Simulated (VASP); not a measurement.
# PbF2 (Fm-3m) in VASP: settings compared

The runs below take PbF2 through single point, with PBE, HSE06.

Everything below comes from runs of VASP 6.6.1. Logs are shortened: lines on timing, memory, paths and dates and some standing lists are left out, and cuts for length are marked.

## 1. The cell of the first run

Symmetry: Fm-3m, No. 225, cubic system. The conventional cell has a = 5.892 Å, b = 5.892 Å, c = 5.892 Å, α = 90.00°, β = 90.00°, γ = 90.00°. Within 3.4 Å of Pb (site symmetry m-3m) lie 8 F at 2.55 Å. F (site symmetry -43m) has 4 Pb at 2.55 Å and 6 F at 2.95 Å within 3.4 Å.

## 2. Single point, PBE

Input file INCAR:

```
SYSTEM = PbF2
PREC = Accurate ; ENCUT = 520
EDIFF = 1E-6 ; ISMEAR = 0
SIGMA = 0.01 ; LREAL = .False.
LASPH = .True. ; NELM = 100
ALGO = Normal ; ISIF = 2
LWAVE = .False. ; LCHARG = .False.
GGA = PE ; NBANDS = 21
```

Input file KPOINTS:

```
Automatic mesh
0
Gamma
  6 6 6
  0 0 0
```

Input file POSCAR:

```
PbF2
1.0
    0.0000000000      2.9458082858      2.9458082858
    2.9458082858      0.0000000000      2.9458082858
    2.9458082858      2.9458082858      0.0000000000
Pb F
1 2
Direct
    0.0000000000      0.0000000000      0.0000000000
    0.2500000000      0.2500000000      0.2500000000
    0.7500000000      0.7500000000      0.7500000000
```

Potentials or basis: VASP PAW PBE potentials, release 64 (Pb_d, F).

Launch:

```bash
$ cat potpaw_PBE.64/Pb_d/POTCAR potpaw_PBE.64/F/POTCAR > POTCAR
$ mpirun -np 1 vasp_std > vasp.out
```

OUTCAR:

```text
SYSTEM = PbF2
   PREC = Accurate
   ENCUT = 520
   EDIFF = 1E-6
   ISMEAR = 0
   LREAL = .False.
   LASPH = .True.
   NELM = 100
   ISIF = 2
   GGA = PE

 ion  position               nearest neighbor table
   1  0.000  0.000  0.000-   3 2.55   3 2.55   3 2.55   2 2.55   3 2.55   2 2.55   2 2.55   2 2.55

   2  0.250  0.250  0.250-   1 2.55   1 2.55   1 2.55   1 2.55
   3  0.750  0.750  0.750-   1 2.55   1 2.55   1 2.55   1 2.55

  LATTYP: Found a face centered cubic cell.
 ALAT       =     5.8916165716

  Lattice vectors:

 A1 = (   0.0000000000,   2.9458082858,   2.9458082858)
 A2 = (   2.9458082858,   0.0000000000,   2.9458082858)
 A3 = (   2.9458082858,   2.9458082858,   0.0000000000)

Analysis of symmetry for initial positions (statically):
=====================================================================
 Subroutine PRICEL returns:
 Original cell was already a primitive cell.

 Routine SETGRP: Setting up the symmetry group for a
 face centered cubic supercell.

 Subroutine GETGRP returns: Found 48 space group operations
 (whereof 48 operations were pure point group operations)
 out of a pool of 48 trial point group operations.

The static configuration has the point symmetry O_h .

Analysis of symmetry for dynamics (positions and initial velocities):
=====================================================================
 Subroutine PRICEL returns:
 Original cell was already a primitive cell.

 Routine SETGRP: Setting up the symmetry group for a
 face centered cubic supercell.

 Subroutine GETGRP returns: Found 48 space group operations
 (whereof 48 operations were pure point group operations)
 out of a pool of 48 trial point group operations.

The dynamic configuration has the point symmetry O_h .

 Subroutine INISYM returns: Found 48 space group operations
 (whereof 48 operations are pure point group operations),
 and found     1 'primitive' translations

----------------------------------------------------------------------------------------

                                     Primitive cell

  volume of cell :      51.1262

  direct lattice vectors                    reciprocal lattice vectors
     0.000000000  2.945808286  2.945808286    -0.169732702  0.169732702  0.169732702
[... 73 lines left out ...]
   ISPIN  =      1    spin polarized calculation?
   LNONCOLLINEAR =      F non collinear calculations
   LSORBIT =      F    spin-orbit coupling
   LASPH  =      T    aspherical Exc in radial PAW
   ENCUT  =  520.0 eV  38.22 Ry    6.18 a.u.   7.75  7.75  7.75*2*pi/ulx,y,z
   NELM   =    100;   NELMIN=  2; NELMDL= -5     # of ELM steps
   EDIFF  = 0.1E-05   stopping-criterion for ELM
   LREAL  =      F    real-space projection
   EDIFFG = 0.1E-04   stopping-criterion for IOM
   NSW    =      0    number of steps for IOM
   IBRION =     -1    ionic relax: 0-MD 1-quasi-New 2-CG
   NFREE  =      0    steps in history (QN), initial steepest desc. (CG)
   ISIF   =      2    stress and relaxation
   ISYM   =      2    0-nonsym 1-usesym 2-fastsym
   POTIM  = 0.5000    time-step for ionic-motion
   TEBEG  =    0.0;   TEEND  =   0.0 temperature during run
   PSTRESS=    0.0 pullay stress
   NELECT =      28.0000    total number of electrons
   NUPDOWN=      -1.0000    fix difference up-down
   EMIN   =  10.00;   EMAX   =-10.00  energy-range for DOS
   EFERMI =   0.00;   METHOD = LEGACY
   ISMEAR =     0;   SIGMA  =   0.01  broadening in eV -4-tet -1-fermi 0-gaus
   EFERMI_NEDOS =   21; number of points for ismear=-14 and -15
   IALGO  =     38    algorithm
   IMIX   =      4    mixing-type and parameters
     AMIX     =   0.40;   BMIX     =  1.00
     AMIX_MAG =   1.60;   BMIX_MAG =  1.00
  volume/ion in A,a.u.               =      17.04       115.01
  Fermi-wavevector in a.u.,A,eV,Ry     =   1.339408  2.531115 24.409055  1.794015
  Thomas-Fermi vector in A             =   2.467803
   LORBIT       =      0    0 simple, 1 ext, 2 COOP (PROOUT), +10 PAW based schemes
   GGA     = PE    functional components
   LHFCALC =     F    Hartree Fock is set to
   AEXX    =    0.0000 exact exchange contribution
   IVDW    =     0    specifies the selected vdW correction
   LEPSILON=     F    determine dielectric tensor
   LRPA    =     F    only Hartree local field effects (RPA)
 non-spin polarized calculation
 Gauss-broadening in eV      SIGMA  =   0.01
  energy-cutoff  :      520.00
  volume of cell :       51.13
 maximum number of plane-waves:      1411
   NGX = 15   NGY = 15   NGZ = 15

 number of electron      27.9999995 magnetization

 Free energy of the ion-electron system (eV)
  ---------------------------------------------------
  ext. energy  EPLUGINS =         0.00000000
  ---------------------------------------------------
  free energy    TOTEN  =       -14.31349771 eV

  energy without entropy =      -14.31349771  energy(sigma->0) =      -14.31349771

 E-fermi :   2.1957     XC(G=0):  -9.4971

 val. band max:        2.0915946253   @ k =  -0.3333   0.3333   0.1667
 cond. band min:       6.5290635727   @ k =   0.5000   0.5000   0.0000
 fundamental gap:      4.4374689474
 Fermi energy:         2.1957008963

 k-point     1 :       0.0000    0.0000    0.0000
  band No.  band energies     occupation
      1     -19.1333      2.00000
      2     -18.4797      2.00000
      3     -12.3451      2.00000
      4     -12.3451      2.00000
      5     -12.3451      2.00000
      6     -12.2803      2.00000
[... 373 lines left out ...]
     20      17.5377      0.00000
     21      18.7651      0.00000

------------------------ aborting loop because EDIFF is reached ----------------------------------------

  FORCE on cell =-STRESS in cart. coord.  units (eV):
  Direction    XX          YY          ZZ          XY          YZ          ZX
  --------------------------------------------------------------------------------------
  -------------------------------------------------------------------------------------
  Total        1.2704896      1.2704896      1.2704896      0.0000000      0.0000000     -0.0000000
  in kB       39.8142251     39.8142251     39.8142251      0.0000000      0.0000000     -0.0000000
  external PRESSURE =      39.8142251 kB  Pullay stress =       0.0000000 kB

 VOLUME and BASIS-vectors are now :
 -----------------------------------------------------------------------------
  energy-cutoff  :      520.00
  volume of cell :       51.13
      direct lattice vectors                 reciprocal lattice vectors
     0.000000000  2.945808286  2.945808286    -0.169732702  0.169732702  0.169732702
     2.945808286  0.000000000  2.945808286     0.169732702 -0.169732702  0.169732702
     2.945808286  2.945808286  0.000000000     0.169732702  0.169732702 -0.169732702

 POSITION                                       TOTAL-FORCE (eV/Angst)
 -----------------------------------------------------------------------------------
      0.00000      0.00000      0.00000         0.000000     -0.000000     -0.000000
      1.47290      1.47290      1.47290         0.000000      0.000000      0.000000
      4.41871      4.41871      4.41871        -0.000000      0.000000     -0.000000
 -----------------------------------------------------------------------------------
    total drift:                                0.000000     -0.000000      0.000000

  FREE ENERGIE OF THE ION-ELECTRON SYSTEM (eV)
  ---------------------------------------------------
  free  energy   TOTEN  =       -14.3134977091 eV

  energy  without entropy=      -14.3134977091  energy(sigma->0) =      -14.31349771
```

stdout:

```text
POSCAR found type information on POSCAR PbF
 POSCAR found :  2 types and       3 ions
 scaLAPACK will be used
 LDA part: xc-table for (Slater+PW92), standard interpolation
 POSCAR, INCAR and KPOINTS ok, starting setup
 FFT: planning ... GRIDC
 FFT: planning ... GRID_SOFT
 FFT: planning ... GRID
 WAVECAR not read
 entering main loop
```

It took 23 s on 1 thread of AMD EPYC 7R43 (Zen 3), shared host; peak memory 0.14 GiB.

What came out:

| Item | Value |
| --- | --- |
| Free energy | -14.3135 eV |
| Pressure | 4.0 GPa |
| Band gap on the k mesh | 4.44 eV (least direct gap 4.56 eV) |

Caveat: the cell stands under pressure; spin-orbit coupling is left out, which moves the levels of the heavy elements. A k mesh can miss the band edges.

## 3. Single point, HSE06

POSCAR is that of step 2.

Input file INCAR.step1:

```
PREC = Accurate ; ENCUT = 520
EDIFF = 1E-5 ; ISMEAR = 0
SIGMA = 0.01 ; LREAL = False
LASPH = True ; NELM = 80
ALGO = Normal ; ISIF = 2
LWAVE = True ; LCHARG = False
NBANDS = 21 ; GGA = PE
```

Input file INCAR.step2:

```
PREC = Accurate ; ENCUT = 520
EDIFF = 1E-7 ; ISMEAR = 0
SIGMA = 0.01 ; LREAL = False
LASPH = True ; NELM = 80
ALGO = Normal ; ISIF = 2
LWAVE = False ; LCHARG = False
GGA = PE ; LHFCALC = True
HFSCREEN = 0.2079 ; PRECFOCK = Normal
NBANDS = 21 ; ISTART = 1
```

Input file KPOINTS:

```
Automatic mesh
0
Gamma
  4 4 4
```

Potentials or basis: VASP PAW PBE potentials, release 64 (Pb_d, F).

Launch:

```bash
$ cat potpaw_PBE.64/Pb_d/POTCAR potpaw_PBE.64/F/POTCAR > POTCAR
$ cp INCAR.step1 INCAR
$ mpirun -np 1 vasp_std > vasp.out
$ cp INCAR.step2 INCAR
$ mpirun -np 1 vasp_std > vasp.out
```

Wall time 27 min (1 thread of AMD EPYC 7R43 (Zen 3), shared host); peak memory 0.26 GiB.

It converged, with:

| Property | Result |
| --- | --- |
| Free energy | -17.8230 eV |
| Pressure | 2.3 GPa |
| Band gap on the k mesh | 5.71 eV (least direct gap 5.84 eV) |

Levels at points of the mesh, in eV from the valence-band top:
| k point | band 12 | band 13 | band 14 | band 15 | band 16 | band 17 |
| --- | --- | --- | --- | --- | --- | --- |
| (0.00, 0.00, 0.00) | -2.75 | -2.75 | -2.75 | 8.20 | 8.20 | 8.20 |
| (0.50, 0.00, 0.00) | -2.93 | -2.93 | -0.14 | 6.25 | 9.20 | 9.20 |
| (0.50, 0.50, 0.00) | -2.29 | -2.29 | -0.14 | 5.71 | 9.46 | 9.46 |

Caveat: the k points lie up to 0.46 Å⁻¹ apart; the PAW data sets were made with another functional, which shifts forces and pressure a little; spin-orbit coupling is left out, which moves the levels of the heavy elements. A k mesh can miss the band edges.
